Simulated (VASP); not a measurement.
A run of VASP 6.6.1 is set up as follows.

File INCAR:

```
SYSTEM = Mo16N
PREC = Accurate
ENCUT = 520
EDIFF = 1E-6
ISMEAR = 0
SIGMA = 0.1
LREAL = Auto
LASPH = .TRUE.
NELM = 60
ALGO = Normal
ISIF = 2
LWAVE = .FALSE.
LCHARG = .FALSE.
LDIPOL = .TRUE.
IDIPOL = 3
DIPOL = 0.5 0.5 0.326
GGA = PE
NBANDS = 128
```

File KPOINTS:

```
Automatic mesh
0
G
  4 4 1
  0 0 0
```

File POSCAR:

```
Mo16N
1.0
    6.3209357483      0.0000000000      0.0000000000
    0.0000000000      6.3209357483      0.0000000000
    0.0000000000      0.0000000000     20.0883894453
Mo N
16 1
Direct
    0.2500000000      0.2500000000      0.1991199947
    0.2500000000      0.7500000000      0.1991199947
    0.7500000000      0.2500000000      0.1991199947
    0.7500000000      0.7500000000      0.1991199947
    0.0000000000      0.0000000000      0.2777840379
    0.0000000000      0.5000000000      0.2777840379
    0.5000000000      0.0000000000      0.2777840379
    0.5000000000      0.5000000000      0.2777840379
    0.2500000000      0.2500000000      0.3589730499
    0.2500000000      0.7500000000      0.3589730499
    0.7500000000      0.2500000000      0.3589730499
    0.7500000000      0.7500000000      0.3589730499
    0.0000000000      0.0000000000      0.4275300152
    0.0000000000      0.5000000000      0.4275300152
    0.5000000000      0.0000000000      0.4275300152
    0.5000000000      0.5000000000      0.4275300152
    0.0000000000      0.2500000000      0.4820610247
```

Potentials or basis: VASP PAW PBE potentials, release 64 (Mo_sv, N).

Run with:

```sh
$ cat potpaw_PBE.64/Mo_sv/POTCAR potpaw_PBE.64/N/POTCAR > POTCAR
$ mpirun -np 1 vasp_std > vasp.out
```

Task: Estimate the band gap on the k mesh.

Result: Zero (an odd number of electrons rules out a gap without spin polarisation).

Task: Predict the largest force.

Result: 1.908 eV/Å.

Forces on the atoms (eV/Å):
```
Mo   0.036  0.000  1.867
Mo  -0.017  0.000  1.805
Mo  -0.036  0.000  1.867
Mo   0.017  0.000  1.805
Mo   0.000 -0.031 -1.908
Mo   0.000  0.031 -1.908
Mo   0.000 -0.019 -1.802
Mo   0.000  0.019 -1.802
Mo   1.114  0.000 -0.692
Mo   0.929  0.000 -0.456
Mo  -1.114  0.000 -0.692
Mo  -0.929  0.000 -0.456
Mo   0.000  1.256  1.430
Mo   0.000 -1.256  1.430
Mo   0.000 -0.082 -0.263
Mo   0.000  0.082 -0.263
N    0.000  0.000  0.037
```

The PBE single point behind this (17 atoms in its input) needed 34 min (wall time) on one MPI rank of Intel Xeon 6975P-C (Granite Rapids). The host was shared with other jobs, which can slow a run.
